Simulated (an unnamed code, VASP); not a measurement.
TlZn6: VASP beside the unnamed code

```xyz
7
Lattice="4.8372 0.0000 0.0000 0.0000 4.8372 0.0000 0.0000 0.0000 4.8372" Properties=species:S:1:pos:R:3 pbc="T T T"
Zn    1.0013    2.4186    2.4186
Zn    2.4186    1.0013    2.4186
Zn    3.8359    2.4186    2.4186
Zn    2.4186    3.8359    2.4186
Zn    2.4186    2.4186    1.0013
Zn    2.4186    2.4186    3.8359
Tl    0.0000    0.0000    0.0000
```

Change from the starting cell: species swapped into the NdB6 type (Pm-3m, No. 221).

Alike in both runs: task relaxation of cell and atoms; functional PBE; k mesh 4 × 4 × 4; occupations gaussian, width 0.1 eV; no spin polarisation.

|  | VASP | unnamed code |
| --- | --- | --- |
| version | VASP 6.6.1 | unnamed code |
| potentials or method | VASP PAW PBE potentials, release 64 (Zn, Tl_d), cutoff 500 eV | scalar-relativistic, plane waves, PAW |
| valence electrons in the cell | 85 | 85 |

VASP gave:

- gap on the k mesh at the Fermi level, each at its own relaxed structure (eV): none
- relaxed volume (Å³/atom): 32.07
- relaxed cell length with the largest relative difference (Å): 6.078

Question: Which values does the unnamed code return?

Answer: gap on the k mesh at the Fermi level, each at its own relaxed structure (eV): none; relaxed volume (Å³/atom): 32.10; relaxed cell length with the largest relative difference (Å): 6.080.

A gap of «none» marks a metal or a gap that the smearing closes.

Neither program's run includes spin-orbit coupling. Noted on VASP's run: the volume moved by over 15 %.

Run times:

- unnamed code: 42 s of wall time on 1 thread of an Intel Xeon 6975P-C (Granite Rapids), started by `dft run input.yaml --threads 1 --pin off --max-ram 2048MiB --backend cpu --events-out ev --progress --plain --runs-dir out`.

Each time is that of a single run on a shared host, so it is rough. The unnamed code's time covers its whole relaxation, of 12 steps. The unnamed code was a development build. These times show the scale of the cost.
